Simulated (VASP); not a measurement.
## WS2: single point with PBE

WS2:

```
W S
1.0
     3.09211    0.00000    0.00000
    -1.54606    2.67785    0.00000
     0.00000    0.00000   21.75064
W S
3 6
Direct
  0.66667 0.33333 0.33266
  0.33333 0.66667 0.66599
  0.00000 0.00000 0.99932
  0.33333 0.66667 0.25883
  0.66667 0.33333 0.07314
  0.00000 0.00000 0.59217
  0.33333 0.66667 0.40648
  0.66667 0.33333 0.92550
  0.00000 0.00000 0.73981
```

This cell differs from its parent crystal: equal strain along all axes, cell held: -3.0 %, then relaxed in part.

| Property | Result |
| --- | --- |
| Program | VASP 6.6.1 |
| Task | single point |
| Functional | PBE |
| Potentials or basis | VASP PAW PBE potentials, release 64 (W_sv, S) |
| Cutoff | 520 eV |
| k mesh | 12 × 12 × 2 |
| Occupations | gaussian, width 0.02 eV |
| Spin | no spin polarisation |

The pressure is 5.6 GPa and the largest force is 0.007 eV/Å. The band gap on the k mesh is 1.65 eV.

Forces in eV/Å, atoms in the order of the input:
```
W    0.000  0.000  0.000
W    0.000  0.000  0.000
W    0.000  0.000  0.000
S    0.000  0.000 -0.007
S    0.000  0.000  0.007
S    0.000  0.000 -0.007
S    0.000  0.000  0.007
S    0.000  0.000 -0.007
S    0.000  0.000  0.007
```

Stress tensor (GPa, compression positive):
```
8.29 0.00 0.00
0.00 8.29 0.00
0.00 0.00 0.14
```

Levels at points of the mesh, in eV from the valence-band top:
```tsv
k point	band 35	band 36	band 37	band 38	band 39	band 40	band 41	band 42	band 43	band 44
(0.00, 0.00, 0.00)	-1.35	-1.35	-0.73	-0.27	-0.27	3.10	3.10	3.10	3.10	3.11
(0.50, 0.00, 0.00)	-1.06	-1.03	-1.02	-1.02	-1.01	3.28	3.29	3.29	3.43	3.43
(0.00, 0.00, 0.50)	-1.35	-1.35	-0.54	-0.54	-0.16	3.10	3.10	3.10	3.10	3.11
(0.50, 0.00, 0.50)	-1.03	-1.03	-1.03	-1.03	-1.01	3.28	3.28	3.29	3.40	3.49
```

Wall time 5.5 min on 1 thread of Intel(R) Xeon(R) Platinum 8488C (Sapphire Rapids) (shared host), peak memory 0.43 GiB.

Caveat: the cell differs from its parent crystal (equal strain along all axes, cell held: -3.0 %, then relaxed in part); the stress differs along the axes, from 0 to 8 GPa; spin-orbit coupling is left out, which moves the levels of the heavy elements; this functional lacks dispersion, which binds layers or chains, so the pressure and a relaxed spacing across them are unreliable. A k mesh can miss the band edges.
